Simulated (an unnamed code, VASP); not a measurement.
# As: VASP beside the unnamed code

Contents of POSCAR:

```
As
1.0
    1.8424025153      1.0637115881      3.4423263150
   -1.8424025153      1.0637115881      3.4423263150
    0.0000000000     -2.1274231763      3.4423263150
As
2
Direct
    0.2260000000      0.2260000000      0.2260000000
    0.7740000000      0.7740000000      0.7740000000
```

File INCAR.step1:

```
SYSTEM = As
PREC = Accurate ; ENCUT = 520
EDIFF = 1E-5 ; ISMEAR = -1
SIGMA = 0.05 ; LREAL = .FALSE.
LASPH = .TRUE. ; NELM = 100
ALGO = Normal ; ISIF = 2
LWAVE = .TRUE. ; NBANDS = 12
GGA = PE
```

File INCAR.step2:

```
SYSTEM = As
PREC = Accurate ; ENCUT = 520
EDIFF = 1E-7 ; ISMEAR = -1
SIGMA = 0.05 ; LREAL = .FALSE.
LASPH = .TRUE. ; NELM = 100
ALGO = Normal ; ISIF = 2
LWAVE = .FALSE. ; LCHARG = .TRUE.
GGA = PE ; LHFCALC = .TRUE.
AEXX = 0.25 ; PRECFOCK = Normal
LELF = .TRUE. ; LVHAR = .TRUE.
NBANDS = 12 ; ISTART = 1
```

KPOINTS

```
Automatic mesh
0
G
  6 6 6
  0 0 0
```

File input:

```
crystal:
  lattice:
    - [1.8424025153, 1.0637115881, 3.442326315]
    - [-1.8424025153, 1.0637115881, 3.442326315]
    - [0.0, -2.1274231763, 3.442326315]
  atoms:
    - { symbol: As, position: [0.226, 0.226, 0.226] }
    - { symbol: As, position: [0.774, 0.774, 0.774] }
hamiltonian:
  xc: pbe0
  pseudopotentials: { kind: paw }
kpoints:
  mp_grid: { grid: [6, 6, 6] }
scf:
  occupations: { method: fermi_dirac, width: 0.05 }
output:
  forces: true
  stress: true
  eigenvalues: true
  write_density: true
  write_potential: true
  elf: true
  volumetric_format: npy
```

Alike in both runs: task single point; functional PBE0; k mesh 6 × 6 × 6; occupations fermi-dirac, width 0.05 eV; no spin polarisation.

```csv
,VASP,unnamed code
version,VASP 6.6.1,unnamed code
potentials or method,"VASP PAW PBE potentials, release 64 (As)",unnamed-code PAW
plane-wave cutoff (eV),520,420
valence electrons in the cell,10,30
```

VASP gave:

- gap on the k mesh at the Fermi level (eV): none
- pressure (GPa): 6.3
- traceless stress, the component that is largest in VASP (GPa): -1.09
- rms of the force components (eV/Å): 0.269

**Question.** Estimate the unnamed code's values.

**Answer.** gap on the k mesh at the Fermi level (eV): none; pressure (GPa): 6.6; traceless stress, the component that is largest in VASP (GPa): -1.11; rms of the force components (eV/Å): 0.261.

Atom by atom the forces differ by 0.009 eV/Å (rms over components). A gap of «none» marks a metal or a gap that the smearing closes. VASP's potentials hold 10 valence electrons a cell and the unnamed code's 30, so a difference there can come from the potentials and not from the codes.

How long it took:

- unnamed code: 26 s of wall time on 1 NVIDIA H100 GPU, with 2 threads of an AMD EPYC 7R13 (Zen 3).

Each time is that of a single run on a shared host, so it is rough. A run may also have computed things that aren't shown. The unnamed code was a development build. These times show the scale of the cost.
